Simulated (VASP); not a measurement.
# Ge in VASP: single point with PBEsol+D4

Aim: the single point of Ge with PBEsol+D4.

All numbers are computed with VASP 6.6.1; they aren't measurements. Logs are shortened: lines on timing, memory, paths and dates and some standing lists are left out, and cuts for length are marked.

### Step 1. The cell of the first run

The cell holds a sheet with vacuum, 2 atoms: a = 3.977 Å, b = 3.977 Å, c = 25.160 Å, α = 90.00°, β = 90.00°, γ = 120.00°.

### Step 2. Single point, PBEsol+D4

INCAR

```
  PREC = Accurate
  ENCUT = 410
  EDIFF = 1E-6
  ISMEAR = 0
  SIGMA = 0.03
  LREAL = F
  LASPH = T
  NELM = 120
  ALGO = Normal
  ISIF = 2
  LWAVE = F
  LCHARG = F
  LDIPOL = T
  IDIPOL = 3
  DIPOL = 0.5 0.5 0.292
  GGA = PS
  IVDW = 13
  NBANDS = 21
  GGA_COMPAT = F
  NELMDL = -8
```

KPOINTS

```
Automatic mesh
0
Gamma
  12 12 1
```

POSCAR

```
Ge
1.0
    3.9769176296      0.0000000000      0.0000000000
   -1.9884588148      3.4441116960      0.0000000000
    0.0000000000      0.0000000000     25.1599999975
Ge
2
Direct
    0.3333333333      0.6666666667      0.2785967833
    0.6666666667      0.3333333333      0.3048690355
```

Potentials or basis: VASP PAW PBE potentials, release 64 (Ge_d).

Launch:

```console
cat potpaw_PBE.64/Ge_d/POTCAR > POTCAR
mpirun -np 1 vasp_std > vasp.out
```

OUTCAR:

```text
PREC = Accurate
   ENCUT = 410
   EDIFF = 1E-6
   ISMEAR = 0
   LREAL = F
   LASPH = T
   NELM = 120
   ISIF = 2
   GGA = PS
   IVDW = 13
   NELMDL = -8

 ion  position               nearest neighbor table
   1  0.333  0.667  0.279-   2 2.39   2 2.39   2 2.39
   2  0.667  0.333  0.305-   1 2.39   1 2.39   1 2.39

  LATTYP: Found a hexagonal cell.
 ALAT       =     3.9769176296
 C/A-ratio  =     6.3265076979

  Lattice vectors:

 A1 = (   3.9769176296,   0.0000000000,   0.0000000000)
 A2 = (  -1.9884588148,   3.4441116960,   0.0000000000)
 A3 = (   0.0000000000,   0.0000000000,  25.1599999975)

Analysis of symmetry for initial positions (statically):
=====================================================================
 Subroutine PRICEL returns:
 Original cell was already a primitive cell.

 Routine SETGRP: Setting up the symmetry group for a
 hexagonal supercell.

 Subroutine GETGRP returns: Found 12 space group operations
 (whereof  6 operations were pure point group operations)
 out of a pool of 24 trial point group operations.

The static configuration has the point symmetry C_3v.
 The point group associated with its full space group is D_3d.

Analysis of symmetry for dynamics (positions and initial velocities):
=====================================================================
 Subroutine PRICEL returns:
 Original cell was already a primitive cell.

 Routine SETGRP: Setting up the symmetry group for a
 hexagonal supercell.

 Subroutine GETGRP returns: Found 12 space group operations
 (whereof  6 operations were pure point group operations)
 out of a pool of 24 trial point group operations.

The dynamic configuration has the point symmetry C_3v.
 The point group associated with its full space group is D_3d.

 Subroutine INISYM returns: Found 12 space group operations
 (whereof  6 operations are pure point group operations),
 and found     1 'primitive' translations

----------------------------------------------------------------------------------------

                                     Primitive cell

  volume of cell :     344.6152

  direct lattice vectors                    reciprocal lattice vectors
     3.976917630  0.000000000  0.000000000     0.251451021  0.145175315  0.000000000
    -1.988458815  3.444111696  0.000000000     0.000000000  0.290350630  0.000000000
     0.000000000  0.000000000 25.159999998     0.000000000  0.000000000  0.039745628

  length of vectors
[... 80 lines left out ...]
   IBRION =     -1    ionic relax: 0-MD 1-quasi-New 2-CG
   NFREE  =      0    steps in history (QN), initial steepest desc. (CG)
   ISIF   =      2    stress and relaxation
   ISYM   =      2    0-nonsym 1-usesym 2-fastsym
   POTIM  = 0.5000    time-step for ionic-motion
   TEBEG  =    0.0;   TEEND  =   0.0 temperature during run
   PSTRESS=    0.0 pullay stress
   NELECT =      28.0000    total number of electrons
   NUPDOWN=      -1.0000    fix difference up-down
   EMIN   =  10.00;   EMAX   =-10.00  energy-range for DOS
   EFERMI =   0.00;   METHOD = LEGACY
   ISMEAR =     0;   SIGMA  =   0.03  broadening in eV -4-tet -1-fermi 0-gaus
   EFERMI_NEDOS =   21; number of points for ismear=-14 and -15
   IALGO  =     38    algorithm
   IMIX   =      4    mixing-type and parameters
     AMIX     =   0.40;   BMIX     =  1.00
     AMIX_MAG =   1.60;   BMIX_MAG =  1.00
  volume/ion in A,a.u.               =     172.31      1162.79
  Fermi-wavevector in a.u.,A,eV,Ry     =   0.709060  1.339928  6.840538  0.502765
  Thomas-Fermi vector in A             =   1.795541
   LORBIT       =      0    0 simple, 1 ext, 2 COOP (PROOUT), +10 PAW based schemes
   GGA     = PS    functional components
   LHFCALC =     F    Hartree Fock is set to
   AEXX    =    0.0000 exact exchange contribution
   IVDW    =    13    specifies the selected vdW correction
   LEPSILON=     F    determine dielectric tensor
   LRPA    =     F    only Hartree local field effects (RPA)
 non-spin polarized calculation
 Gauss-broadening in eV      SIGMA  =   0.03
  energy-cutoff  :      410.00
  volume of cell :      344.62
 maximum number of plane-waves:      6563
 NGX is ok and might be reduce to    28

 dipolmoment           0.000000      0.000000      0.000000 electrons x Angstroem

 number of electron      27.9999952 magnetization

 dipolmoment           0.000000      0.000000     -0.000000 electrons x Angstroem

 Free energy of the ion-electron system (eV)
  ---------------------------------------------------
  ext. energy  EPLUGINS =         0.00000000
  ---------------------------------------------------
  free energy    TOTEN  =        -8.73809704 eV

  energy without entropy =       -8.73762688  energy(sigma->0) =       -8.73786196

 E-fermi :  -3.3364     XC(G=0):  -1.8508

 val. band max:       -3.3364122571   @ k =   0.3333   0.3333   0.0000
 cond. band min:      -3.3364116246   @ k =   0.3333   0.3333   0.0000
 fundamental gap:      0.0000006324
 Fermi energy:        -3.3364119408

 k-point     1 :       0.0000    0.0000    0.0000
  band No.  band energies     occupation
      1     -27.8154      2.00000
      2     -27.8154      2.00000
      3     -27.7593      2.00000
      4     -27.7593      2.00000
      5     -27.7533      2.00000
      6     -27.6700      2.00000
[... 445 lines left out ...]
     20       3.6628      0.00000
     21       3.8208      0.00000

------------------------ aborting loop because EDIFF is reached ----------------------------------------

 vacuum level on the upper side and lower side of the slab       (xc-potential included)        -0.005        -0.005

  DFT-D4 for vdW energy calculation

  Edisp (eV):   -0.17268

  FORCE on cell =-STRESS in cart. coord.  units (eV):
  Direction    XX          YY          ZZ          XY          YZ          ZX
  --------------------------------------------------------------------------------------
  -------------------------------------------------------------------------------------
  Total      -0.13174    -0.13174    -0.12079     0.00000     0.00000     0.00000
  in kB      -0.61248    -0.61248    -0.56155     0.00000     0.00000     0.00000
  external pressure =       -0.60 kB  Pullay stress =        0.00 kB

 VOLUME and BASIS-vectors are now :
 -----------------------------------------------------------------------------
  energy-cutoff  :      410.00
  volume of cell :      344.62
      direct lattice vectors                 reciprocal lattice vectors
     3.976917630  0.000000000  0.000000000     0.251451021  0.145175315  0.000000000
    -1.988458815  3.444111696  0.000000000     0.000000000  0.290350630  0.000000000
     0.000000000  0.000000000 25.159999998     0.000000000  0.000000000  0.039745628

 POSITION                                       TOTAL-FORCE (eV/Angst)
 -----------------------------------------------------------------------------------
     -0.00000      2.29607      7.00950        -0.000000      0.000000      0.010915
      1.98846      1.14804      7.67050         0.000000     -0.000000     -0.010915
 -----------------------------------------------------------------------------------
    total drift:                                0.000000      0.000000     -0.000057

  FREE ENERGIE OF THE ION-ELECTRON SYSTEM (eV)
  ---------------------------------------------------
  free  energy   TOTEN  =        -8.9107797163 eV

  energy  without entropy=       -8.9103095583  energy(sigma->0) =       -8.91054464

 vacuum level on the upper side and lower side of the slab         1.190         1.190
```

OSZICAR:

```text
N       E                     dE             d eps       ncg     rms          rms(c)
DAV:   1     0.148501831841E+03    0.14850E+03   -0.13107E+04   950   0.120E+03
DAV:   2     0.741304025255E+01   -0.14109E+03   -0.13804E+03  1083   0.250E+02
DAV:   3    -0.818986024244E+01   -0.15603E+02   -0.15552E+02  1004   0.107E+02
DAV:   4    -0.893059183171E+01   -0.74073E+00   -0.74022E+00  1057   0.261E+01
[... 14 lines left out ...]
DAV:  19    -0.873805371194E+01   -0.63246E-04   -0.29528E-06   756   0.104E-02    0.106E-03
DAV:  20    -0.873808451664E+01   -0.30805E-04   -0.11518E-06   748   0.598E-03    0.523E-04
DAV:  21    -0.873809219755E+01   -0.76809E-05   -0.24648E-07   775   0.350E-03    0.233E-04
DAV:  22    -0.873809661536E+01   -0.44178E-05   -0.11762E-07   766   0.193E-03    0.831E-05
DAV:  23    -0.873809703855E+01   -0.42319E-06   -0.80397E-09   734   0.101E-03
   1 F= -.89107797E+01 E0= -.89105446E+01  d E =-.470158E-03
```

stdout:

```text
POSCAR found type information on POSCAR Ge
 POSCAR found :  1 types and       2 ions
 scaLAPACK will be used
 -----------------------------------------------------------------------------
|                                                                             |
|                                                                             |
|     You enforced a specific xc type in the INCAR file but a different       |
|     I HOPE YOU KNOW WHAT YOU ARE DOING!                                     |
|                                                                             |
 -----------------------------------------------------------------------------

 LDA part: xc-table for (Slater+PW92), standard interpolation
 POSCAR, INCAR and KPOINTS ok, starting setup
 FFT: planning ... GRIDC
 FFT: planning ... GRID_SOFT
 FFT: planning ... GRID
 WAVECAR not read
 entering main loop
```

Wall time 3.2 min (1 thread of Intel Xeon 8481C, shared host); peak memory 0.37 GiB.

What came out:

* Free energy: -8.9108 eV
* Largest force: 0.011 eV/Å
* Band gap on the k mesh: zero (filled and empty bands touch)
* Dispersion energy per atom: -0.086 eV

Forces on the atoms (eV/Å):
```
Ge   0.000  0.000  0.011
Ge   0.000  0.000 -0.011
```

Caveat: the PAW data sets were made with another functional, which shifts forces and pressure a little.
